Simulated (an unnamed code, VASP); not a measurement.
# Two plane-wave programs on HfSi2

```xyz
12
Lattice="3.6598 0.0000 0.0000 0.0000 3.6825 0.0000 0.0000 0.0000 28.0079" Properties=species:S:1:pos:R:3 pbc="T T T"
Si    2.7448    0.0000    7.5000
Si    0.9149    0.0000   10.3518
Si    2.7448    1.8413   10.3601
Si    0.9149    1.8413   13.2119
Si    2.7448    1.8413   14.7960
Si    0.9149    1.8413   17.6478
Si    2.7448    0.0000   17.6561
Si    0.9149    0.0000   20.5079
Hf    0.9149    1.8413    8.2469
Hf    2.7448    0.0000   12.4650
Hf    0.9149    0.0000   15.5429
Hf    2.7448    1.8413   19.7610
```

Alike in both runs: task single point; functional PBE; k mesh 10 × 10 × 1; occupations gaussian, width 0.1 eV; no spin polarisation.

```csv
,VASP,unnamed code
version,VASP 6.6.1,unnamed code
potentials or method,"VASP PAW PBE potentials, release 64 (Si, Hf_pv)","scalar-relativistic, plane waves, PAW"
plane-wave cutoff (eV),520,420
valence electrons in the cell,72,136
```

|  | VASP | unnamed code | unnamed code less VASP |
| --- | --- | --- | --- |
| gap on the k mesh at the Fermi level (eV) | none | none | - |
| rms of the force components (eV/Å) | 0.166 | 0.167 | +0.0002 |

A gap of «none» marks a metal or a gap that the smearing closes. VASP's potentials hold 72 valence electrons a cell and the unnamed code's 136, so a difference there can come from the potentials and not from the codes. The unnamed code's warnings: xc potential rough in thin density.

Spin-orbit coupling is off throughout.

Time and hardware:

- unnamed code: 110 s of wall time on 1 thread of an Intel Xeon 6975P-C (Granite Rapids), started by `dft run input.yaml --threads 1 --pin off --max-ram 2560MiB --backend cpu --events-out ev --progress --plain --runs-dir out`.

Each time is that of a single run on a host shared with other jobs, which can slow it. A time includes anything else that the run computed. The unnamed code was a development build. These times show the scale of the cost.
